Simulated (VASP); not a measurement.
# BaTiO3 (P4mm) in VASP: single point with HSE06

Aim: the single point of BaTiO3 with HSE06.

Everything below comes from runs of VASP 6.6.1. Logs are shortened: lines on timing, memory, paths and dates and some standing lists are left out, and cuts for length are marked.

### 1 The cell of the first run

The structure is tetragonal, space group P4mm (No. 99). Conventional cell: a = 3.878 Å, b = 3.878 Å, c = 4.015 Å, α = 90.00°, β = 90.00°, γ = 90.00°. Ba (site symmetry 4mm) has 12 O at 2.74 to 2.83 Å and 8 Ti at 3.36 to 3.43 Å within 3.6 Å. Within 2.5 Å of Ti (site symmetry 4mm) lie 6 O at 1.86 to 2.15 Å. O (site symmetry 4mm) has 2 Ti at 1.86 to 2.15 Å within 2.5 Å. Within 2.6 Å of O (site symmetry 2mm) lie 2 Ti at 1.94 Å.

### 2 Single point, HSE06 (strain -2.4%)

The input, POSCAR:

```
BaTiO3
1.0
    3.8782201961      0.0000000000      0.0000000000
    0.0000000000      3.8782201961      0.0000000000
    0.0000000000      0.0000000000      4.0147687457
Ba Ti O
1 1 3
Direct
    0.0000000000      0.0000000000      0.0012632189
    0.5000000000      0.5000000000      0.4865967829
    0.5000000000      0.5000000000      0.0232325493
    0.5000000000      0.0000000000      0.5159537245
    0.0000000000      0.5000000000      0.5159537245
```

The input, INCAR.step1:

```
SYSTEM = BaTiO3
PREC = Accurate ; ENCUT = 520
EDIFF = 1E-5 ; ISMEAR = 0
SIGMA = 0.01 ; LREAL = .FALSE.
LASPH = .TRUE. ; NELM = 80
ALGO = Normal ; ISIF = 2
LWAVE = .TRUE. ; LCHARG = .FALSE.
NBANDS = 28 ; GGA = PE
KPAR = 2
```

The input, INCAR.step2:

```
SYSTEM = BaTiO3
PREC = Accurate ; ENCUT = 520
EDIFF = 1E-6 ; ISMEAR = 0
SIGMA = 0.01 ; LREAL = .FALSE.
LASPH = .TRUE. ; NELM = 80
ALGO = Normal ; ISIF = 2
LWAVE = .FALSE. ; LCHARG = .FALSE.
GGA = PE ; LHFCALC = .TRUE.
HFSCREEN = 0.2079 ; PRECFOCK = Fast
NBANDS = 28 ; ISTART = 1
KPAR = 2
```

The input, KPOINTS:

```
Automatic mesh
0
G
  4 4 4
  0 0 0
```

Potentials or basis: VASP PAW PBE potentials, release 64 (Ba_sv, Ti_sv, O).

On the command line:

```
cat potpaw_PBE.64/Ba_sv/POTCAR potpaw_PBE.64/Ti_sv/POTCAR potpaw_PBE.64/O/POTCAR > POTCAR
cp INCAR.step1 INCAR
mpirun -np 2 vasp_std > vasp.out
cp INCAR.step2 INCAR
mpirun -np 2 vasp_std > vasp.out
```

OUTCAR:

```text
SYSTEM = BaTiO3
   PREC = Accurate
   ENCUT = 520
   EDIFF = 1E-6
   ISMEAR = 0
   LREAL = .FALSE.
   LASPH = .TRUE.
   NELM = 80
   ISIF = 2
   GGA = PE
   LHFCALC = .TRUE.
   HFSCREEN = 0.2079
   PRECFOCK = Fast
   ISTART = 1

 ion  position               nearest neighbor table
   1  0.000  0.000  0.001-   3 2.74   3 2.74   3 2.74   3 2.74   5 2.75   5 2.75   4 2.75   4 2.75
                             4 2.83   5 2.83   5 2.83   4 2.83   2 3.36   2 3.36   2 3.36   2 3.36
   2  0.500  0.500  0.487-   3 1.86   4 1.94   5 1.94   4 1.94   5 1.94   3 2.15   1 3.36   1 3.36
                             1 3.36   1 3.36   1 3.43   1 3.43   1 3.43   1 3.43
   3  0.500  0.500  0.023-   2 1.86   2 2.15   1 2.74   1 2.74   1 2.74   1 2.74
   4  0.500  0.000  0.516-   2 1.94   2 1.94   1 2.75   1 2.75   1 2.83   1 2.83
   5  0.000  0.500  0.516-   2 1.94   2 1.94   1 2.75   1 2.75   1 2.83   1 2.83

  LATTYP: Found a simple tetragonal cell.
 ALAT       =     3.8782201961
 C/A-ratio  =     1.0352090760

  Lattice vectors:

 A1 = (   3.8782201961,   0.0000000000,   0.0000000000)
 A2 = (   0.0000000000,   3.8782201961,   0.0000000000)
 A3 = (   0.0000000000,   0.0000000000,   4.0147687457)

Analysis of symmetry for initial positions (statically):
=====================================================================
 Subroutine PRICEL returns:
 Original cell was already a primitive cell.

 Routine SETGRP: Setting up the symmetry group for a
 simple tetragonal supercell.

 Subroutine GETGRP returns: Found  8 space group operations
 (whereof  8 operations were pure point group operations)
 out of a pool of 16 trial point group operations.

The static configuration has the point symmetry C_4v.

Analysis of symmetry for dynamics (positions and initial velocities):
=====================================================================
 Subroutine PRICEL returns:
 Original cell was already a primitive cell.

 Routine SETGRP: Setting up the symmetry group for a
 simple tetragonal supercell.

 Subroutine GETGRP returns: Found  8 space group operations
 (whereof  8 operations were pure point group operations)
 out of a pool of 16 trial point group operations.

The dynamic configuration has the point symmetry C_4v.

 Subroutine INISYM returns: Found  8 space group operations
 (whereof  8 operations are pure point group operations),
 and found     1 'primitive' translations

----------------------------------------------------------------------------------------

                                     Primitive cell

  volume of cell :      60.3845

  direct lattice vectors                    reciprocal lattice vectors
     3.878220196  0.000000000  0.000000000     0.257850238  0.000000000  0.000000000
     0.000000000  3.878220196  0.000000000     0.000000000  0.257850238  0.000000000
     0.000000000  0.000000000  4.014768746     0.000000000  0.000000000  0.249080349

  length of vectors
     3.878220196  3.878220196  4.014768746     0.257850238  0.257850238  0.249080349

  position of ions in fractional coordinates (direct lattice)
     0.000000000  0.000000000  0.001263219
     0.500000000  0.500000000  0.486596783
     0.500000000  0.500000000  0.023232549
     0.500000000  0.000000000  0.515953725
     0.000000000  0.500000000  0.515953725

  ion indices of the primitive-cell ions
   primitive index   ion index
                 1           1
                 2           2
                 3           3
                 4           4
                 5           5

----------------------------------------------------------------------------------------

 KPOINTS: Automatic mesh

Automatic generation of k-mesh.
 Grid dimensions read from file:
 generate k-points for:    4    4    4

 Generating k-lattice:

  Cartesian coordinates                     Fractional coordinates (reciprocal lattice)
     0.064462559  0.000000000  0.000000000     0.250000000  0.000000000  0.000000000
     0.000000000  0.064462559  0.000000000     0.000000000  0.250000000  0.000000000
     0.000000000  0.000000000  0.062270087     0.000000000  0.000000000  0.250000000

  Length of vectors
     0.064462559  0.064462559  0.062270087

  Shift w.r.t. Gamma in fractional coordinates (k-lattice)
     0.000000000  0.000000000  0.000000000

 Subroutine IBZKPT returns following result:
 ===========================================

 Found     18 irreducible k-points:

 Following reciprocal coordinates:
            Coordinates               Weight
  0.000000  0.000000  0.000000      1.000000
  0.250000  0.000000  0.000000      4.000000
  0.500000  0.000000  0.000000      2.000000
  0.250000  0.250000  0.000000      4.000000
  0.500000  0.250000  0.000000      4.000000
  0.500000  0.500000  0.000000      1.000000
[... 10 lines left out ...]
  0.500000  0.250000  0.500000      4.000000
  0.500000  0.500000  0.500000      1.000000
   k-points           NKPTS =     18   k-points in BZ     NKDIM =     64   number of bands    NBANDS=     28
   number of dos      NEDOS =    301   number of ions     NIONS =      5
   total plane-waves  NPLWV =  27000
   dimension x,y,z NGX =    30 NGY =   30 NGZ =   30
   dimension x,y,z NGXF=    60 NGYF=   60 NGZF=   60
   ions per type =               1   1   3
   NGX,Y,Z   is equivalent  to a cutoff of  12.86, 12.86, 12.42 a.u.
   NGXF,Y,Z  is equivalent  to a cutoff of  25.72, 25.72, 24.85 a.u.
 SYSTEM =  BaTiO3
   PREC   = accura    normal or accurate (medium, high low for compatibility)
   ISTART =      1    job   : 0-new  1-cont  2-samecut
   ICHARG =      0    charge: 1-file 2-atom 10-const
   ISPIN  =      1    spin polarized calculation?
   LNONCOLLINEAR =      F non collinear calculations
   LSORBIT =      F    spin-orbit coupling
   LASPH  =      T    aspherical Exc in radial PAW
   ENCUT  =  520.0 eV  38.22 Ry    6.18 a.u.   7.21  7.21  7.46*2*pi/ulx,y,z
   NELM   =     80;   NELMIN=  2; NELMDL=  0     # of ELM steps
   EDIFF  = 0.1E-05   stopping-criterion for ELM
   LREAL  =      F    real-space projection
   EDIFFG = 0.1E-04   stopping-criterion for IOM
   NSW    =      0    number of steps for IOM
   IBRION =     -1    ionic relax: 0-MD 1-quasi-New 2-CG
   NFREE  =      0    steps in history (QN), initial steepest desc. (CG)
   ISIF   =      2    stress and relaxation
   ISYM   =      3    0-nonsym 1-usesym 2-fastsym
   POTIM  = 0.5000    time-step for ionic-motion
   TEBEG  =    0.0;   TEEND  =   0.0 temperature during run
   PSTRESS=    0.0 pullay stress
   NELECT =      40.0000    total number of electrons
   NUPDOWN=      -1.0000    fix difference up-down
   EMIN   =  10.00;   EMAX   =-10.00  energy-range for DOS
   EFERMI =   0.00;   METHOD = LEGACY
   ISMEAR =     0;   SIGMA  =   0.01  broadening in eV -4-tet -1-fermi 0-gaus
   EFERMI_NEDOS =   21; number of points for ismear=-14 and -15
   IALGO  =     38    algorithm
   IMIX   =      1    mixing-type and parameters
     AMIX     =   0.40;   BMIX     =  1.00
     AMIX_MAG =   1.60;   BMIX_MAG =  1.00
  volume/ion in A,a.u.               =      12.08        81.50
  Fermi-wavevector in a.u.,A,eV,Ry     =   1.427095  2.696819 27.709643  2.036601
  Thomas-Fermi vector in A             =   2.547302
   LORBIT       =      0    0 simple, 1 ext, 2 COOP (PROOUT), +10 PAW based schemes
   GGA     = PE    functional components
   LHFCALC =     T    Hartree Fock is set to
   PRECFOCK=fast      Normal, Fast or Accurate (Low or Medium for compatibility)
   ENCUT4O =  -1.0   cutoff for four orbital integrals eV
   NKREDX  =     1    reduce k-point grid by
   NKREDY  =     1    reduce k-point grid by
   NKREDZ  =     1    reduce k-point grid by
   AEXX    =    0.2500 exact exchange contribution
   HFSCREEN=    0.2079 screening length (either q_TF or 0.3 A-1)
   HFSCREENC=   0.2079 screening length for correlation (either q_TF or 0.3 A-1)
   ENCUTFOCK=  -1.0 apply spherical cutoff to Coloumb kernel
   IVDW    =     0    specifies the selected vdW correction
   LEPSILON=     F    determine dielectric tensor
   LRPA    =     F    only Hartree local field effects (RPA)
 non-spin polarized calculation
 Gauss-broadening in eV      SIGMA  =   0.01
  energy-cutoff  :      520.00
  volume of cell :       60.38
 maximum number of plane-waves:      1650
 NGX is ok and might be reduce to    30

 number of electron      40.0000011 magnetization

 Free energy of the ion-electron system (eV)
  ---------------------------------------------------
  ext. energy  EPLUGINS =         0.00000000
  ---------------------------------------------------
  free energy    TOTEN  =       -48.27016131 eV

  energy without entropy =      -48.27016131  energy(sigma->0) =      -48.27016131

 E-fermi :   3.4756     XC(G=0):  -9.5003

 val. band max:        3.3652936831   @ k =   0.5000   0.5000   0.5000
 cond. band min:       6.7120096108   @ k =   0.0000   0.0000   0.0000
 fundamental gap:      3.3467159277
 Fermi energy:         3.4755985480

 k-point     1 :       0.0000    0.0000    0.0000
  band No.  band energies     occupation
      1     -57.3306      2.00000
      2     -31.9595      2.00000
      3     -31.9269      2.00000
      4     -31.9269      2.00000
      5     -22.7785      2.00000
      6     -15.3936      2.00000
[... 20 lines left out ...]
     27      10.1400      0.00000
     28      12.9873      0.00000

 k-point     2 :       0.2500    0.0000    0.0000
  band No.  band energies     occupation
      1     -57.3298      2.00000
      2     -31.9693      2.00000
      3     -31.9569      2.00000
      4     -31.9243      2.00000
      5     -22.6732      2.00000
      6     -15.4967      2.00000
[... 20 lines left out ...]
     27      11.3694      0.00000
     28      13.6213      0.00000

 k-point     3 :       0.5000    0.0000    0.0000
  band No.  band energies     occupation
      1     -57.3290      2.00000
      2     -32.0112      2.00000
      3     -31.9544      2.00000
      4     -31.9217      2.00000
      5     -22.5624      2.00000
      6     -15.7319      2.00000
[... 430 lines left out ...]
      3     -32.0028      2.00000
      4     -31.9592      2.00000
      5     -22.4139      2.00000
      6     -14.7553      2.00000
[... 20 lines left out ...]
     27      13.3367      0.00000
     28      13.9453      0.00000

 k-point    18 :       0.5000    0.5000    0.5000
  band No.  band energies     occupation
      1     -57.3264      2.00000
      2     -32.0014      2.00000
      3     -31.9998      2.00000
      4     -31.9998      2.00000
      5     -22.3585      2.00000
      6     -14.4214      2.00000
[... 20 lines left out ...]
     27      13.5260      0.00000
     28      13.7869      0.00000

------------------------ aborting loop because EDIFF is reached ----------------------------------------

  FORCE on cell =-STRESS in cart. coord.  units (eV):
  Direction    XX          YY          ZZ          XY          YZ          ZX
  --------------------------------------------------------------------------------------
  -------------------------------------------------------------------------------------
  Total        5.2144762      5.2144762      3.2259496      0.0000000      0.0000000      0.0000000
  in kB      138.3553032    138.3553032     85.5938775      0.0000000      0.0000000      0.0000000
  external PRESSURE =     120.7681613 kB  Pullay stress =       0.0000000 kB

 VOLUME and BASIS-vectors are now :
 -----------------------------------------------------------------------------
  energy-cutoff  :      520.00
  volume of cell :       60.38
      direct lattice vectors                 reciprocal lattice vectors
     3.878220196  0.000000000  0.000000000     0.257850238  0.000000000  0.000000000
     0.000000000  3.878220196  0.000000000     0.000000000  0.257850238  0.000000000
     0.000000000  0.000000000  4.014768746     0.000000000  0.000000000  0.249080349

 POSITION                                       TOTAL-FORCE (eV/Angst)
 -----------------------------------------------------------------------------------
      0.00000      0.00000      0.00507        -0.000000      0.000000      0.008689
      1.93911      1.93911      1.95357        -0.000000      0.000000     -0.150222
      1.93911      1.93911      0.09327        -0.000000      0.000000      0.164485
      1.93911      0.00000      2.07143        -0.000000      0.000000     -0.011476
      0.00000      1.93911      2.07143         0.000000     -0.000000     -0.011476
 -----------------------------------------------------------------------------------
    total drift:                               -0.000000      0.000001     -0.009025

  FREE ENERGIE OF THE ION-ELECTRON SYSTEM (eV)
  ---------------------------------------------------
  free  energy   TOTEN  =       -48.2701613111 eV

  energy  without entropy=      -48.2701613111  energy(sigma->0) =      -48.27016131
```

Run time: 12 min. Hardware: 2 MPI ranks of Intel Xeon Platinum 8488C (Sapphire Rapids), shared host; peak memory 0.29 GiB.

Results:

* Free energy: -48.2702 eV
* Pressure: 12.1 GPa
* Largest force: 0.164 eV/Å
* Band gap on the k mesh: 3.35 eV (least direct gap 3.66 eV)

Forces on the atoms (eV/Å):
```
Ba   0.000  0.000  0.009
Ti   0.000  0.000 -0.150
O    0.000  0.000  0.164
O    0.000  0.000 -0.011
O    0.000  0.000 -0.011
```

Stress tensor (GPa, compression positive):
```
13.84  0.00  0.00
 0.00 13.84  0.00
 0.00  0.00  8.56
```

Caveat: the cell differs from its parent crystal (strain -2.4%); the stress differs along the axes, from 9 to 14 GPa; the PAW data sets were made with another functional, which shifts forces and pressure a little; spin-orbit coupling is left out, which moves the levels of the heavy elements. A k mesh can miss the band edges.
